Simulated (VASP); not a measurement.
Input of a VASP 6.6.1 run:

The input INCAR:

```
PREC = Accurate ; ENCUT = 500
EDIFF = 1E-6 ; ISMEAR = 0
SIGMA = 0.2 ; LREAL = F
LASPH = T ; NELM = 120
ALGO = Normal ; ISIF = 2
LWAVE = F ; LCHARG = F
GGA = PE ; NBANDS = 28
GGA_COMPAT = F
```

KPOINTS

```
Automatic mesh
0
Gamma
  3 3 3
```

File POSCAR:

```
Ba3As2
1.0
    6.1277210023      0.0000000000      0.0000000000
    0.0000000000      6.1277210023      0.0000000000
    0.0000000000      0.0000000000      6.1277210023
Ba As
3 2
Direct
    0.5000000000      0.0000000000      0.0000000000
    0.0000000000      0.5000000000      0.0000000000
    0.0000000000      0.0000000000      0.5000000000
    0.0000000000      0.0000000000      0.0000000000
    0.5000000000      0.5000000000      0.5000000000
```

Potentials or basis: VASP PAW PBE potentials, release 64 (Ba_sv, As).

The run is started by

```console
$ cat potpaw_PBE.64/Ba_sv/POTCAR potpaw_PBE.64/As/POTCAR > POTCAR
$ mpirun -np 1 vasp_std > vasp.out
```

Problem. Predict the pressure.

Solution. 0.8 GPa.

Problem. What does it give for the band gap on the k mesh?

Solution. Zero (filled and empty bands touch).

Caveat: semilocal functionals underestimate gaps, and a narrow one can read as zero; spin-orbit coupling is left out, which moves the levels of the heavy elements.

Timing: the PBE single point behind this (5 atoms in its input) took 50 s (wall time) on one MPI rank of Intel Xeon (Emerald Rapids). The host was shared, so the time is rough.
